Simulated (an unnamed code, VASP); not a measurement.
## Two plane-wave programs on MnSb

```xyz
2
Lattice="0.0000 3.1003 3.1003 3.1003 0.0000 3.1003 3.1003 3.1003 0.0000" Properties=species:S:1:pos:R:3 pbc="T T T"
Mn    0.0000    0.0000    0.0000
Sb    1.5501    1.5501    1.5501
```

Alike in both runs: task single point; functional r2SCAN; k mesh 10 × 10 × 10; occupations gaussian, width 0.05 eV; collinear spin; Hubbard terms Mn d U = 2.0 eV.

```csv
,VASP,unnamed code
version,VASP 6.6.1,unnamed code
potentials or method,"VASP PAW PBE potentials, release 64 (Mn_pv, Sb)","scalar-relativistic, plane waves, PAW"
plane-wave cutoff (eV),520,500
valence electrons in the cell,18,30
```

```tsv
	VASP	unnamed code	unnamed code less VASP
pressure (GPa)	2.1	2.0	-0.04
net moment per atom (μB)	2.00	2.00	0.000
size of the moment on the site where the two differ most (μB)	0.35	0.30	-0.049
```

VASP's potentials were made for PBE, not for r2SCAN. Site moments also hang on the region over which each program counts them. The programs project onto different local orbitals, so the same U acts differently, and such runs can settle in different states. VASP's potentials hold 18 valence electrons a cell and the unnamed code's 30, so a difference there can come from the potentials and not from the codes. The unnamed code's warnings: filled band counts differ across k points, stability check not made.

Neither program's run includes spin-orbit coupling.

How long it took:

- unnamed code: 22 s of wall time on 2 threads of an Arm Neoverse V2, started by `dft run input.yaml --threads 2 --pin off --max-ram 2662MiB --backend cpu --events-out ev --progress --plain --runs-dir out`.

Each run was timed once on a shared host, so it is rough. A run may also have computed things that aren't shown. The unnamed code was a development build. These times show the scale of the cost.
